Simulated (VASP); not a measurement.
A run of VASP 6.6.1 is set up as follows.

The input INCAR:

```
ALGO = Normal
EDIFF = 1E-7
ENCUT = 520
GGA = PE
ISIF = 2
ISMEAR = -1
LASPH = T
LCHARG = F
LREAL = F
LWAVE = F
NBANDS = 21
NELM = 80
PREC = Accurate
SIGMA = 0.146
```

Contents of KPOINTS:

```
k-points
0
Gamma
  4 4 4
```

Contents of POSCAR:

```
AlGaAs2
1.0
    1.8584258963      1.0729626915      6.2356433369
   -1.8584258963      1.0729626915      6.2356433369
    0.0000000000     -2.1459253830      6.2356433369
Al Ga As
1 1 2
Direct
    1.0593578405     -0.0365292778     -0.0245740662
    0.4589873786      0.4675656060      0.5552354213
    0.2524953543      0.2280537018      0.3089213697
    0.7865190798      0.7620462181      0.6827058394
```

Potentials or basis: VASP PAW PBE potentials, release 64 (Al, Ga_d, As).

The run is started by

```bash
$ cat potpaw_PBE.64/Al/POTCAR potpaw_PBE.64/Ga_d/POTCAR potpaw_PBE.64/As/POTCAR > POTCAR
$ mpirun -np 1 vasp_std > vasp.out
```

Question: Predict the pressure.

Answer: 7.4 GPa.

Question: Estimate the band gap on the k mesh.

Answer: Zero (bands 13 and 14 overlap by 1.44 eV).

Stress tensor (GPa, compression positive):
```
 6.09 -0.23  0.95
-0.23 10.33 -1.80
 0.95 -1.80  5.70
```

Caveat: the k points lie up to 0.50 Å⁻¹ apart, too coarse for converged energies and pressures of a metal; the atoms stand as in a frame of molecular dynamics; forces of over 1 eV/Å act on the atoms, so gaps and moduli don't describe the material at rest.

Cost: the PBE single point behind this (4 atoms in its input) took 5.1 min of wall time on one MPI rank of Intel Xeon 8259CL. The host was shared, so the time is rough.
